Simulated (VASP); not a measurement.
# LaCuTe2 (P1) in VASP: single point with PBEsol

Aim: the single point of LaCuTe2 with PBEsol.

All numbers are computed with VASP 6.6.1; they aren't measurements. Logs are shortened: lines on timing, memory, paths and dates and some standing lists are left out, and cuts for length are marked.

**1. The cell of the first run**

The typed cell holds 4 atoms: a = 7.175 Å, b = 7.175 Å, c = 7.175 Å, α = 36.08°, β = 36.08°, γ = 36.08°.

**2. Single point, PBEsol**

INCAR reads:

```
  ALGO = Normal
  EDIFF = 1E-6
  ENCUT = 520
  GGA = PS
  ISIF = 2
  ISMEAR = -1
  LASPH = True
  LCHARG = False
  LREAL = False
  LWAVE = False
  NBANDS = 25
  NELM = 100
  PREC = Accurate
  SIGMA = 0.19
```

KPOINTS reads:

```
k-points
0
Gamma
  4 4 4
```

POSCAR reads:

```
LaCuTe2
1.0
    2.2218000000      1.2827570000      6.7010650000
   -2.2218000000      1.2827570000      6.7010650000
    0.0000000000     -2.5655140000      6.7010650000
Cu La Te
1 1 2
Direct
    0.9545327174     -0.0078140285      0.0435706159
    0.4939267240      0.5030459066      0.4982910328
    0.2534495587      0.2893834862      0.2235563276
    0.7343491232      0.7028179323      0.7730155051
```

Potentials or basis: VASP PAW PBE potentials, release 64 (Cu, La, Te).

Launch:

```
> cat potpaw_PBE.64/Cu/POTCAR potpaw_PBE.64/La/POTCAR potpaw_PBE.64/Te/POTCAR > POTCAR
> mpirun -np 1 vasp_std > vasp.out
```

OUTCAR:

```text
EDIFF = 1E-6
   ENCUT = 520
   GGA = PS
   ISIF = 2
   ISMEAR = -1
   LASPH = True
   LREAL = False
   NELM = 100
   PREC = Accurate

 ion  position               nearest neighbor table
   1  0.955  0.992  0.044-   3 2.85   3 2.86   4 2.86   4 2.93   4 3.09   3 3.24
   2  0.494  0.503  0.498-   3 3.05   4 3.09   3 3.15   4 3.20   3 3.24   4 3.32
   3  0.253  0.289  0.224-   1 2.85   1 2.86   2 3.05   2 3.15   1 3.24   2 3.24
   4  0.734  0.703  0.773-   1 2.86   1 2.93   2 3.09   1 3.09   2 3.20   2 3.32

  LATTYP: Found a trigonal (rhomboedric) cell.
 ALAT       =     7.1753838152
 COS(alpha) =     0.8082436613

  Lattice vectors:

 A1 = (   2.2218000000,   1.2827570000,   6.7010650000)
 A2 = (  -2.2218000000,   1.2827570000,   6.7010650000)
 A3 = (   0.0000000000,  -2.5655140000,   6.7010650000)

Analysis of symmetry for initial positions (statically):
=====================================================================
 Subroutine PRICEL returns:
 Original cell was already a primitive cell.

 Routine SETGRP: Setting up the symmetry group for a
 trigonal (rhombohedral) supercell.

 Subroutine GETGRP returns: Found  1 space group operations
 (whereof  1 operations were pure point group operations)
 out of a pool of 12 trial point group operations.

The static configuration has the point symmetry C_1 .

Analysis of symmetry for dynamics (positions and initial velocities):
=====================================================================
 Subroutine PRICEL returns:
 Original cell was already a primitive cell.

 Routine SETGRP: Setting up the symmetry group for a
 trigonal (rhombohedral) supercell.

 Subroutine GETGRP returns: Found  1 space group operations
 (whereof  1 operations were pure point group operations)
 out of a pool of 12 trial point group operations.

The dynamic configuration has the point symmetry C_1 .

 Subroutine INISYM returns: Found  1 space group operations
 (whereof  1 operations are pure point group operations),
 and found     1 'primitive' translations

----------------------------------------------------------------------------------------

                                     Primitive cell

  volume of cell :     114.5894

  direct lattice vectors                    reciprocal lattice vectors
     2.221800000  1.282757000  6.701065000     0.225042758  0.129928480  0.049743337
    -2.221800000  1.282757000  6.701065000    -0.225042758  0.129928480  0.049743337
     0.000000000 -2.565514000  6.701065000     0.000000000 -0.259856959  0.049743337

  length of vectors
     7.175383815  7.175383815  7.175383907     0.264575230  0.264575230  0.264575204

  position of ions in fractional coordinates (direct lattice)
     0.954532717  0.992185971  0.043570616
     0.493926724  0.503045907  0.498291033
     0.253449559  0.289383486  0.223556328
     0.734349123  0.702817932  0.773015505

  ion indices of the primitive-cell ions
   primitive index   ion index
                 1           1
                 2           2
                 3           3
                 4           4

----------------------------------------------------------------------------------------

 KPOINTS: k-points

Automatic generation of k-mesh.
 Grid dimensions read from file:
 generate k-points for:    4    4    4

 Generating k-lattice:

  Cartesian coordinates                     Fractional coordinates (reciprocal lattice)
     0.056260690  0.032482120  0.012435834     0.250000000  0.000000000  0.000000000
    -0.056260690  0.032482120  0.012435834     0.000000000  0.250000000  0.000000000
     0.000000000 -0.064964240  0.012435834     0.000000000  0.000000000  0.250000000

  Length of vectors
     0.066143808  0.066143808  0.066143801

  Shift w.r.t. Gamma in fractional coordinates (k-lattice)
     0.000000000  0.000000000  0.000000000

 Subroutine IBZKPT returns following result:
 ===========================================

 Found     36 irreducible k-points:

 Following reciprocal coordinates:
            Coordinates               Weight
  0.000000  0.000000  0.000000      1.000000
  0.250000  0.000000  0.000000      2.000000
  0.000000  0.250000  0.000000      2.000000
  0.000000  0.000000  0.250000      2.000000
  0.500000  0.000000  0.000000      1.000000
  0.000000  0.500000  0.000000      1.000000
[... 16 lines left out ...]
  0.250000  0.250000  0.250000      2.000000
  0.500000  0.250000  0.250000      2.000000
 [... further k-points ...]
   k-points           NKPTS =     36   k-points in BZ     NKDIM =     36   number of bands    NBANDS=     25
   number of dos      NEDOS =    301   number of ions     NIONS =      4
   total plane-waves  NPLWV = 157464
   dimension x,y,z NGX =    54 NGY =   54 NGZ =   54
   dimension x,y,z NGXF=   108 NGYF=  108 NGZF=  108
   ions per type =               1   1   2
   NGX,Y,Z   is equivalent  to a cutoff of  12.51, 12.51, 12.51 a.u.
   NGXF,Y,Z  is equivalent  to a cutoff of  25.02, 25.02, 25.02 a.u.
 SYSTEM =  unknown system
   PREC   = accura    normal or accurate (medium, high low for compatibility)
   ISTART =      0    job   : 0-new  1-cont  2-samecut
   ICHARG =      2    charge: 1-file 2-atom 10-const
   ISPIN  =      1    spin polarized calculation?
   LNONCOLLINEAR =      F non collinear calculations
   LSORBIT =      F    spin-orbit coupling
   LASPH  =      T    aspherical Exc in radial PAW
   ENCUT  =  520.0 eV  38.22 Ry    6.18 a.u.  13.34 13.34 13.34*2*pi/ulx,y,z
   NELM   =    100;   NELMIN=  2; NELMDL= -5     # of ELM steps
   EDIFF  = 0.1E-05   stopping-criterion for ELM
   LREAL  =      F    real-space projection
   EDIFFG = 0.1E-04   stopping-criterion for IOM
   NSW    =      0    number of steps for IOM
   IBRION =     -1    ionic relax: 0-MD 1-quasi-New 2-CG
   NFREE  =      0    steps in history (QN), initial steepest desc. (CG)
   ISIF   =      2    stress and relaxation
   ISYM   =      2    0-nonsym 1-usesym 2-fastsym
   POTIM  = 0.5000    time-step for ionic-motion
   TEBEG  =    0.0;   TEEND  =   0.0 temperature during run
   PSTRESS=    0.0 pullay stress
   NELECT =      34.0000    total number of electrons
   NUPDOWN=      -1.0000    fix difference up-down
   EMIN   =  10.00;   EMAX   =-10.00  energy-range for DOS
   EFERMI =   0.00;   METHOD = LEGACY
   ISMEAR =    -1;   SIGMA  =   0.19  broadening in eV -4-tet -1-fermi 0-gaus
   EFERMI_NEDOS =   21; number of points for ismear=-14 and -15
   IALGO  =     38    algorithm
   IMIX   =      4    mixing-type and parameters
     AMIX     =   0.40;   BMIX     =  1.00
     AMIX_MAG =   1.60;   BMIX_MAG =  1.00
  volume/ion in A,a.u.               =      28.65       193.32
  Fermi-wavevector in a.u.,A,eV,Ry     =   1.091909  2.063408 16.221745  1.192265
  Thomas-Fermi vector in A             =   2.228164
   LORBIT       =      0    0 simple, 1 ext, 2 COOP (PROOUT), +10 PAW based schemes
   GGA     = PS    functional components
   LHFCALC =     F    Hartree Fock is set to
   AEXX    =    0.0000 exact exchange contribution
   IVDW    =     0    specifies the selected vdW correction
   LEPSILON=     F    determine dielectric tensor
   LRPA    =     F    only Hartree local field effects (RPA)
 non-spin polarized calculation
  energy-cutoff  :      520.00
  volume of cell :      114.59
 maximum number of plane-waves:      3109
 NGX is ok and might be reduce to    54
   NGX = 27   NGY = 27   NGZ = 27

 number of electron      34.0000007 magnetization

 Free energy of the ion-electron system (eV)
  ---------------------------------------------------
  ext. energy  EPLUGINS =         0.00000000
  ---------------------------------------------------
  free energy    TOTEN  =       -19.56945836 eV

  energy without entropy =      -19.48447780  energy(sigma->0) =      -19.52696808

 E-fermi :   6.8934     XC(G=0):  -9.8197

 val. band max:        6.4100025527   @ k =   0.5000   0.5000   0.5000
 cond. band min:       7.0672588382   @ k =   0.5000   0.5000   0.0000
 fundamental gap:      0.6572562855
 Fermi energy:         6.8934318793

 k-point     1 :       0.0000    0.0000    0.0000
  band No.  band energies     occupation
      1     -26.1376      2.00000
      2     -10.1263      2.00000
      3      -9.8057      2.00000
      4      -9.7808      2.00000
      5      -5.0279      2.00000
      6      -3.5189      2.00000
[... 17 lines left out ...]
     24       8.9114      0.00005
     25       9.0033      0.00003

 k-point     2 :       0.2500    0.0000    0.0000
  band No.  band energies     occupation
      1     -26.1271      2.00000
      2     -10.0695      2.00000
      3      -9.9875      2.00000
      4      -9.8296      2.00000
      5      -4.5883      2.00000
      6      -3.6925      2.00000
[... 17 lines left out ...]
     24       8.8405      0.00007
     25       8.9128      0.00005

 k-point     3 :       0.0000    0.2500    0.0000
  band No.  band energies     occupation
      1     -26.1275      2.00000
      2     -10.0781      2.00000
      3      -9.9624      2.00000
      4      -9.8363      2.00000
      5      -4.6409      2.00000
      6      -3.6202      2.00000
[... 17 lines left out ...]
     24       8.8312      0.00007
     25       8.9374      0.00004

 k-point     4 :       0.0000    0.0000    0.2500
  band No.  band energies     occupation
      1     -26.1268      2.00000
      2     -10.0583      2.00000
      3     -10.0180      2.00000
      4      -9.8184      2.00000
      5      -4.5295      2.00000
      6      -3.7706      2.00000
[... 17 lines left out ...]
     24       8.8457      0.00007
     25       8.9146      0.00005

 k-point     5 :       0.5000    0.0000    0.0000
  band No.  band energies     occupation
      1     -26.1167      2.00000
      2     -10.2042      2.00000
      3      -9.9667      2.00000
      4      -9.8648      2.00000
      5      -4.3144      2.00000
      6      -3.6087      2.00000
[... 17 lines left out ...]
     24       8.8997      0.00005
     25       9.0908      0.00002

 k-point     6 :       0.0000    0.5000    0.0000
  band No.  band energies     occupation
      1     -26.1174      2.00000
      2     -10.1787      2.00000
      3      -9.9704      2.00000
      4      -9.8705      2.00000
      5      -4.3786      2.00000
      6      -3.5171      2.00000
[... 17 lines left out ...]
     24       8.9098      0.00005
     25       9.1561      0.00001
[... 393 lines left out ...]
 k-point    21 :       0.5000    0.0000    0.5000
  band No.  band energies     occupation
      1     -26.1174      2.00000
      2     -10.1822      2.00000
      3      -9.9721      2.00000
      4      -9.8709      2.00000
      5      -4.0371      2.00000
      6      -3.8851      2.00000
[... 17 lines left out ...]
     24       8.8494      0.00007
     25       9.0326      0.00003

 k-point    22 :       0.0000    0.5000    0.5000
  band No.  band energies     occupation
      1     -26.1166      2.00000
      2     -10.2062      2.00000
      3      -9.9681      2.00000
      4      -9.8651      2.00000
      5      -4.0972      2.00000
      6      -3.8372      2.00000
[... 17 lines left out ...]
     24       8.8491      0.00007
     25       8.9948      0.00003

 k-point    23 :       0.2500    0.2500    0.2500
  band No.  band energies     occupation
      1     -26.1376      2.00000
      2     -10.1348      2.00000
      3      -9.8059      2.00000
      4      -9.7809      2.00000
      5      -4.8410      2.00000
      6      -3.7794      2.00000
[... 17 lines left out ...]
     24       8.7521      0.00011
     25       9.0239      0.00003

 k-point    24 :       0.5000    0.2500    0.2500
  band No.  band energies     occupation
      1     -26.1271      2.00000
      2     -10.0752      2.00000
      3      -9.9882      2.00000
      4      -9.8297      2.00000
      5      -4.4848      2.00000
      6      -3.7822      2.00000
[... 17 lines left out ...]
     24       8.8623      0.00006
     25       9.0234      0.00003

 [... further k-points ...]

------------------------ aborting loop because EDIFF is reached ----------------------------------------

  FORCE on cell =-STRESS in cart. coord.  units (eV):
  Direction    XX          YY          ZZ          XY          YZ          ZX
  --------------------------------------------------------------------------------------
  -------------------------------------------------------------------------------------
  Total       -1.5156524      1.0951907     -0.2445097      0.6985955     -1.6571470      0.7472467
  in kB      -21.1916983     15.3128447     -3.4187095      9.7676910    -23.1700612     10.4479279
  external PRESSURE =      -3.0991877 kB  Pullay stress =       0.0000000 kB

 VOLUME and BASIS-vectors are now :
 -----------------------------------------------------------------------------
  energy-cutoff  :      520.00
  volume of cell :      114.59
      direct lattice vectors                 reciprocal lattice vectors
     2.221800000  1.282757000  6.701065000     0.225042758  0.129928480  0.049743337
    -2.221800000  1.282757000  6.701065000    -0.225042758  0.129928480  0.049743337
     0.000000000 -2.565514000  6.701065000     0.000000000 -0.259856959  0.049743337

 POSITION                                       TOTAL-FORCE (eV/Angst)
 -----------------------------------------------------------------------------------
     -0.08366      2.38539     13.33706        -0.066735     -0.204259      0.053412
     -0.02026      0.00050     10.01986         0.010674      0.111563     -0.255752
     -0.07984      0.12279      5.13563         0.198081     -0.427229      0.578077
      0.07006     -0.13965     14.81058        -0.142020      0.519925     -0.375737
 -----------------------------------------------------------------------------------
    total drift:                                0.000229     -0.000016      0.000638

  FREE ENERGIE OF THE ION-ELECTRON SYSTEM (eV)
  ---------------------------------------------------
  free  energy   TOTEN  =       -19.5694583592 eV

  energy  without entropy=      -19.4844777977  energy(sigma->0) =      -19.52696808
```

Wall time 7.9 min (1 thread of Intel Xeon Platinum 8259CL at 2.50GHz (Skylake/Cascade Lake), shared host); peak memory 0.46 GiB.

Results:

```yaml
Free_energy: -19.5695 eV
Pressure: -0.3 GPa
Largest_force: 0.746 eV/Å
Band_gap_on_the_k_mesh: 0.66 eV (least direct gap 1.26 eV)
```

Forces on the atoms (eV/Å):
```
Cu  -0.067 -0.204  0.053
La   0.011  0.112 -0.256
Te   0.198 -0.427  0.578
Te  -0.142  0.520 -0.376
```

Stress tensor (GPa, compression positive):
```
-2.12  0.98  1.04
 0.98  1.53 -2.32
 1.04 -2.32 -0.34
```

Caveat: the atoms stand as in a frame of molecular dynamics; the PAW data sets were made with another functional, which shifts forces and pressure a little; spin-orbit coupling is left out, which moves the levels of the heavy elements. A k mesh can miss the band edges.
